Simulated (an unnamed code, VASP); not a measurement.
## TePb in VASP and in the unnamed code

```
Pb Te
1.0
     0.00000    3.23100    3.23100
     3.23100    0.00000    3.23100
     3.23100    3.23100    0.00000
Pb Te
1 1
Direct
  0.00000 0.00000 0.00000
  0.50000 0.50000 0.50000
```

Alike in both runs: task relaxation of cell and atoms; functional PBE exchange alone; k mesh 7 × 7 × 7; occupations fermi-dirac, width 0.05 eV; no spin polarisation.

|  | VASP | unnamed code |
| --- | --- | --- |
| version | VASP 6.6.1 | unnamed code |
| potentials or method | VASP PAW PBE potentials, release 64 (Pb_d, Te) | unnamed-code PAW |
| plane-wave cutoff (eV) | 500 | 420 |
| valence electrons in the cell | 20 | 30 |

VASP gave:

* relaxed volume (Å³/atom): 43.38
* relaxed cell length with the largest relative difference (Å): 4.969

Problem. What did the unnamed code give for the same quantities?

Solution. Relaxed volume (Å³/atom): 43.30; relaxed cell length with the largest relative difference (Å): 4.966.

VASP's potentials were made for PBE, not for PBE exchange alone. VASP's potentials hold 20 valence electrons a cell and the unnamed code's 30, so a difference there can come from the potentials and not from the codes.

Neither program's run includes spin-orbit coupling. Noted on VASP's run: the volume moved by over 15 %. Noted on the unnamed code's run: the volume moved by over 15 %; the plane-wave basis is chosen anew once the cell has moved, so the energies of steps on either side of that aren't comparable.

Time and hardware:

|  | VASP | unnamed code |
| --- | --- | --- |
| wall time | not given | 4.8 s |
| run on | 1 core | 2 threads |
| processor | Intel Xeon 6975P-C (Granite Rapids) | Arm Neoverse V1 |
| launch command | `mpirun -np 1 vasp_std > vasp.out` | `dft run input.yaml --threads 2 --pin off --max-ram 5120MiB --backend cpu --events-out ev --progress --plain --runs-dir out` |

Each time is that of a single run on a shared host, so it is rough. The unnamed code's time covers its whole relaxation, of 6 steps. The unnamed code was a development build. These times show the scale of the cost.
